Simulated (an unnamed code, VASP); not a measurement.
One calculation of Si4B, two programs

Contents of INCAR:

```
SYSTEM = Si4B
ALGO = Normal
EDIFF = 1E-7
ENCUT = 520
GGA = PE
ISIF = 2
ISMEAR = 0
LASPH = .TRUE.
LCHARG = .FALSE.
LREAL = .FALSE.
LWAVE = .FALSE.
NBANDS = 18
NELM = 100
PREC = Accurate
SIGMA = 0.1
```

File KPOINTS:

```
k-points
0
G
  6 6 4
  0 0 0
```

File POSCAR:

```
Si4B
1.0
    4.0198385400      0.0000000000      0.0000000000
   -2.0099192700      3.4812823000      0.0000000000
    0.0000000000      0.0000000000      5.9442271400
Si B
4 1
Direct
    0.0000000000      0.0000000000      0.1786914500
    0.0000000000      0.0000000000      0.8213085500
    0.3333333300      0.6666666700      0.0000000000
    0.6666666700      0.3333333300      0.0000000000
    0.0000000000      0.0000000000      0.5000000000
```

Input for the unnamed code:

```yaml
crystal:
  lattice:
    - [4.01983854, 0.0, 0.0]
    - [-2.00991927, 3.4812823, 0.0]
    - [0.0, 0.0, 5.94422714]
  atoms:
    - { symbol: Si, position: [0.0, 0.0, 0.17869145] }
    - { symbol: Si, position: [0.0, 0.0, 0.82130855] }
    - { symbol: Si, position: [0.33333333, 0.66666667, 0.0] }
    - { symbol: Si, position: [0.66666667, 0.33333333, 0.0] }
    - { symbol: B, position: [0.0, 0.0, 0.5] }
basis:
  ecutwfc: 420
kpoints:
  mp_grid: { grid: [6, 6, 4] }
hamiltonian:
  xc: pbe
scf:
  occupations: { method: gaussian, width: 0.1 }
  lower_state_search: "off"
output:
  forces: true
  stress: true
  eigenvalues: true
```

Alike in both runs: task single point; functional PBE; k mesh 6 × 6 × 4; occupations gaussian, width 0.1 eV; no spin polarisation.

```csv
,VASP,unnamed code
version,VASP 6.6.1,unnamed code
potentials or method,"VASP PAW PBE potentials, release 64 (Si, B)","scalar-relativistic, plane waves, PAW"
plane-wave cutoff (eV),520,420
valence electrons in the cell,19,19
```

```csv
,VASP,unnamed code,unnamed code less VASP
gap on the k mesh at the Fermi level (eV),none,none,-
pressure (GPa),14.6,14.8,+0.15
"traceless stress, the component that is largest in VASP (GPa)",6.55,6.58,+0.037
rms of the force components (eV/Å),1.866,1.878,+0.0122
```

Atom by atom the forces differ by 0.012 eV/Å (rms over components). A gap of «none» marks a metal or a gap that the smearing closes.

How long it took:

|  | unnamed code | VASP |
| --- | --- | --- |
| wall time | 2 s | not given |
| run on | 1 thread | 1 core |
| processor | Intel Xeon at 2.7 GHz | Intel Xeon 8259CL |
| launch command | `dft run input.yaml --threads 1 --pin off --max-ram 2560MiB --backend cpu --events-out ev --progress --plain --runs-dir out` | `mpirun -np 1 vasp_std > vasp.out` |

Each run was timed once on a shared host, so it is rough. A run may also have computed things that aren't shown. The unnamed code was a development build. These times show the scale of the cost.
